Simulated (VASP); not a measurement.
# BeZn2Se3 (P-4m2) in VASP: single point with PBE

Aim: the single point of BeZn2Se3 with PBE.

Everything below comes from runs of VASP 6.6.1. Logs are shortened: lines on timing, memory, paths and dates and some standing lists are left out, and cuts for length are marked.

**1. The cell of the first run**

It takes space group P-4m2 (No. 115, tetragonal). Conventional cell: a = 3.798 Å, b = 3.798 Å, c = 10.305 Å, α = 90.00°, β = 90.00°, γ = 90.00°. Within 3.2 Å of Be (site symmetry -4m2) lie 4 Se at 2.40 Å and 4 Zn at 2.69 Å. Zn (site symmetry -4m2) has 4 Se at 2.40 Å and 4 Be at 2.69 Å within 3.2 Å. Within 3.5 Å of Zn (site symmetry -4m2) lie 4 Se at 2.69 Å. Se (site symmetry 2mm) has 2 Be at 2.40 Å and 2 Zn at 2.40 Å within 3.2 Å. Within 3.5 Å of Se (site symmetry -4m2) lie 4 Zn at 2.69 Å.

The cell was generated, and may not be a known phase.

**2. Single point, PBE**

Contents of INCAR:

```
ALGO = Normal
EDIFF = 1E-6
ENCUT = 600
GGA = PE
GGA_COMPAT = False
ISIF = 2
ISMEAR = 0
LASPH = True
LCHARG = True
LELF = True
LREAL = False
LVHAR = True
LWAVE = False
NBANDS = 31
NELM = 120
PREC = Accurate
SIGMA = 0.15
```

Contents of KPOINTS:

```
k-points
0
Gamma
  3 3 2
```

Contents of POSCAR:

```
BeZn2Se3
1.0
    3.7978840516      0.0000000000      0.0000000000
    0.0000000000      3.7978840516      0.0000000000
    0.0000000000      0.0000000000     10.3047889864
Be Zn Se
1 2 3
Direct
    0.0000000000      0.0000000000      0.0000000000
    0.5000000000      0.5000000000      0.0000000000
    0.5000000000      0.5000000000      0.5000000000
    0.0000000000      0.5000000000      0.8576152743
    0.5000000000      0.0000000000      0.1423847257
    0.0000000000      0.0000000000      0.5000000000
```

Potentials or basis: VASP PAW PBE potentials, release 64 (Be, Zn, Se).

On the command line:

```
cat potpaw_PBE.64/Be/POTCAR potpaw_PBE.64/Zn/POTCAR potpaw_PBE.64/Se/POTCAR > POTCAR
mpirun -np 1 vasp_std > vasp.out
```

OUTCAR:

```text
EDIFF = 1E-6
   ENCUT = 600
   GGA = PE
   ISIF = 2
   ISMEAR = 0
   LASPH = True
   LREAL = False
   NELM = 120
   PREC = Accurate

 ion  position               nearest neighbor table
   1  0.000  0.000  0.000-   4 2.40   5 2.40   4 2.40   5 2.40   2 2.69   2 2.69   2 2.69   2 2.69

   2  0.500  0.500  0.000-   4 2.40   5 2.40   5 2.40   4 2.40   1 2.69   1 2.69   1 2.69   1 2.69

   3  0.500  0.500  0.500-   6 2.69   6 2.69   6 2.69   6 2.69
   4  0.000  0.500  0.858-   1 2.40   2 2.40   1 2.40   2 2.40
   5  0.500  0.000  0.142-   1 2.40   2 2.40   2 2.40   1 2.40
   6  0.000  0.000  0.500-   3 2.69   3 2.69   3 2.69   3 2.69

  LATTYP: Found a simple tetragonal cell.
 ALAT       =     3.7978840516
 C/A-ratio  =     2.7132974168

  Lattice vectors:

 A1 = (   3.7978840516,   0.0000000000,   0.0000000000)
 A2 = (   0.0000000000,   3.7978840516,   0.0000000000)
 A3 = (   0.0000000000,   0.0000000000,  10.3047889864)

Analysis of symmetry for initial positions (statically):
=====================================================================
 Subroutine PRICEL returns:
 Original cell was already a primitive cell.

 Routine SETGRP: Setting up the symmetry group for a
 simple tetragonal supercell.

 Subroutine GETGRP returns: Found  8 space group operations
 (whereof  8 operations were pure point group operations)
 out of a pool of 16 trial point group operations.

The static configuration has the point symmetry D_2d.

Analysis of symmetry for dynamics (positions and initial velocities):
=====================================================================
 Subroutine PRICEL returns:
 Original cell was already a primitive cell.

 Routine SETGRP: Setting up the symmetry group for a
 simple tetragonal supercell.

 Subroutine GETGRP returns: Found  8 space group operations
 (whereof  8 operations were pure point group operations)
 out of a pool of 16 trial point group operations.

The dynamic configuration has the point symmetry D_2d.

 Subroutine INISYM returns: Found  8 space group operations
 (whereof  8 operations are pure point group operations),
 and found     1 'primitive' translations

[... 82 lines left out ...]
   NELM   =    120;   NELMIN=  2; NELMDL= -5     # of ELM steps
   EDIFF  = 0.1E-05   stopping-criterion for ELM
   LREAL  =      F    real-space projection
   EDIFFG = 0.1E-04   stopping-criterion for IOM
   NSW    =      0    number of steps for IOM
   IBRION =     -1    ionic relax: 0-MD 1-quasi-New 2-CG
   NFREE  =      0    steps in history (QN), initial steepest desc. (CG)
   ISIF   =      2    stress and relaxation
   ISYM   =      2    0-nonsym 1-usesym 2-fastsym
   POTIM  = 0.5000    time-step for ionic-motion
   TEBEG  =    0.0;   TEEND  =   0.0 temperature during run
   PSTRESS=    0.0 pullay stress
   NELECT =      44.0000    total number of electrons
   NUPDOWN=      -1.0000    fix difference up-down
   EMIN   =  10.00;   EMAX   =-10.00  energy-range for DOS
   EFERMI =   0.00;   METHOD = LEGACY
   ISMEAR =     0;   SIGMA  =   0.15  broadening in eV -4-tet -1-fermi 0-gaus
   EFERMI_NEDOS =   21; number of points for ismear=-14 and -15
   IALGO  =     38    algorithm
   IMIX   =      4    mixing-type and parameters
     AMIX     =   0.40;   BMIX     =  1.00
     AMIX_MAG =   1.60;   BMIX_MAG =  1.00
  volume/ion in A,a.u.               =      24.77       167.17
  Fermi-wavevector in a.u.,A,eV,Ry     =   1.091067  2.061818 16.196755  1.190428
  Thomas-Fermi vector in A             =   2.227305
   LORBIT       =      0    0 simple, 1 ext, 2 COOP (PROOUT), +10 PAW based schemes
   GGA     = PE    functional components
   LHFCALC =     F    Hartree Fock is set to
   AEXX    =    0.0000 exact exchange contribution
   IVDW    =     0    specifies the selected vdW correction
   LEPSILON=     F    determine dielectric tensor
   LRPA    =     F    only Hartree local field effects (RPA)
 non-spin polarized calculation
 Gauss-broadening in eV      SIGMA  =   0.15
  energy-cutoff  :      600.00
  volume of cell :      148.64
 maximum number of plane-waves:      4985
 NGX is ok and might be reduce to    30

 number of electron      44.0000007 magnetization

 Free energy of the ion-electron system (eV)
  ---------------------------------------------------
  ext. energy  EPLUGINS =         0.00000000
  ---------------------------------------------------
  free energy    TOTEN  =       -18.14956342 eV

  energy without entropy =      -18.11826694  energy(sigma->0) =      -18.13391518

 E-fermi :   1.0751     XC(G=0):  -8.4674

 val. band max:        1.0653155428   @ k =   0.0000   0.0000   0.5000
 cond. band min:       2.1106453038   @ k =   0.3333   0.3333   0.0000
 fundamental gap:      1.0453297609
 Fermi energy:         1.0751227828

 k-point     1 :       0.0000    0.0000    0.0000
  band No.  band energies     occupation
      1     -12.5268      2.00000
      2     -11.5267      2.00000
      3     -11.2560      2.00000
      4      -5.9216      2.00000
      5      -5.9216      2.00000
      6      -5.9101      2.00000
[... 193 lines left out ...]
     30       8.7135      0.00000
     31       9.1179      0.00000

------------------------ aborting loop because EDIFF is reached ----------------------------------------

  FORCE on cell =-STRESS in cart. coord.  units (eV):
  Direction    XX          YY          ZZ          XY          YZ          ZX
  --------------------------------------------------------------------------------------
  -------------------------------------------------------------------------------------
  Total        0.1501113      0.1501113      0.7541853      0.0000000      0.0000000      0.0000000
  in kB        1.6180856      1.6180856      8.1295430      0.0000000      0.0000000      0.0000000
  external PRESSURE =       3.7885714 kB  Pullay stress =       0.0000000 kB

 VOLUME and BASIS-vectors are now :
 -----------------------------------------------------------------------------
  energy-cutoff  :      600.00
  volume of cell :      148.64
      direct lattice vectors                 reciprocal lattice vectors
     3.797884052  0.000000000  0.000000000     0.263304510  0.000000000  0.000000000
     0.000000000  3.797884052  0.000000000     0.000000000  0.263304510  0.000000000
     0.000000000  0.000000000 10.304788986     0.000000000  0.000000000  0.097042259

 POSITION                                       TOTAL-FORCE (eV/Angst)
 -----------------------------------------------------------------------------------
      0.00000      0.00000      0.00000        -0.000000      0.000000      0.000000
      1.89894      1.89894      0.00000        -0.000000     -0.000000      0.000000
      1.89894      1.89894      5.15239        -0.000000     -0.000000      0.000000
      0.00000      1.89894      8.83754        -0.000000      0.000000     -0.033077
      1.89894      0.00000      1.46724         0.000000      0.000000      0.033077
      0.00000      0.00000      5.15239        -0.000000      0.000000      0.000000
 -----------------------------------------------------------------------------------
    total drift:                                0.000000      0.000000      0.000000

  FREE ENERGIE OF THE ION-ELECTRON SYSTEM (eV)
  ---------------------------------------------------
  free  energy   TOTEN  =       -18.1495634180 eV

  energy  without entropy=      -18.1182669391  energy(sigma->0) =      -18.13391518
```

stdout:

```text
POSCAR found type information on POSCAR BeZnSe
 POSCAR found :  3 types and       6 ions
 scaLAPACK will be used
 LDA part: xc-table for (Slater+PW92), standard interpolation
 POSCAR, INCAR and KPOINTS ok, starting setup
 FFT: planning ... GRIDC
 FFT: planning ... GRID_SOFT
 FFT: planning ... GRID
 WAVECAR not read
 entering main loop
```

It took 53 s on 1 thread of Intel Xeon 8481C, shared host; peak memory 0.27 GiB.

Results:

```
Free energy            : -18.1496 eV
Pressure               : 0.4 GPa
Largest force          : 0.033 eV/Å
Band gap on the k mesh : zero (bands 22 and 23 overlap by 0.13 eV)
```

Forces on the atoms (eV/Å):
```
Be   0.000  0.000  0.000
Zn   0.000  0.000  0.000
Zn   0.000  0.000  0.000
Se   0.000  0.000 -0.033
Se   0.000  0.000  0.033
Se   0.000  0.000  0.000
```

Stress tensor (GPa, compression positive):
```
0.16 0.00 0.00
0.00 0.16 0.00
0.00 0.00 0.81
```

Levels at points of the mesh, in eV from the Fermi level:
```csv
k point,band 20,band 21,band 22,band 23,band 24,band 25
"(0.00, 0.00, 0.00)",-0.50,-0.28,-0.28,-0.22,2.74,2.95
"(0.00, 0.00, 0.50)",-1.06,-0.26,-0.26,-0.01,2.75,2.92
```

Caveat: the k points lie up to 0.55 Å⁻¹ apart; semilocal functionals underestimate gaps, and a narrow one can read as zero.

The gap in the log of VASP goes by the Fermi energy; the results here count the filled bands.